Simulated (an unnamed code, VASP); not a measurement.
**Lu: VASP beside the unnamed code**

The input INCAR:

```
  ALGO = Normal
  EDIFF = 1E-6
  ENCUT = 520
  GGA = PS
  ISIF = 2
  ISMEAR = -1
  LASPH = True
  LCHARG = False
  LREAL = False
  LWAVE = False
  NBANDS = 18
  NELM = 60
  PREC = Accurate
  SIGMA = 0.03
```

Contents of KPOINTS:

```
k-points
0
Gamma
  13 13 13
```

Contents of POSCAR:

```
Lu
1.0
    3.2028314110      0.0000000000      0.0000000000
    0.0000000000      3.2028314110      0.0000000000
    0.0000000000      0.0000000000      3.2028314110
Lu
1
Direct
    0.0000000000      0.0000000000      0.0000000000
```

Input for the unnamed code:

```yaml
crystal:
  lattice:
    - [3.202831411, 0.0, 0.0]
    - [0.0, 3.202831411, 0.0]
    - [0.0, 0.0, 3.202831411]
  atoms:
    - { symbol: Lu, position: [0.0, 0.0, 0.0] }
kpoints:
  mp_grid: { grid: [13, 13, 13] }
  band_path:
    path:
      - [0.0, 0.0, 0.0]
      - [0.0, 0.5, 0.0]
      - [0.5, 0.5, 0.0]
      - [0.0, 0.0, 0.0]
      - [0.5, 0.5, 0.5]
      - [0.0, 0.5, 0.0]
      - [0.5, 0.5, 0.5]
      - [0.5, 0.5, 0.0]
    npoints: 5
scf:
  occupations: { method: fermi_dirac, width: 0.03 }
hamiltonian:
  xc: pbesol
  pseudopotentials: { kind: all_electron, lapw: { basis_error: 0.00025 } }
output:
  forces: true
  stress: true
  eigenvalues: true
```

Alike in both runs: task single point; functional PBEsol; k mesh 13 × 13 × 13; occupations fermi-dirac, width 0.03 eV; no spin polarisation.

|  | VASP | unnamed code |
| --- | --- | --- |
| version | VASP 6.6.1 | unnamed code |
| potentials or method | VASP PAW PBE potentials, release 64 (Lu), cutoff 520 eV | all-electron LAPW, scalar-relativistic |

The unnamed code gave:

```
pressure (GPa) : -2.1
```

Task: What did VASP give for the same quantities?

Result: Pressure (GPa): -2.0.

VASP's potentials were made for PBE, not for PBEsol. The unnamed code ran all-electron here, and VASP with PAW potentials.

Spin-orbit coupling is off throughout.
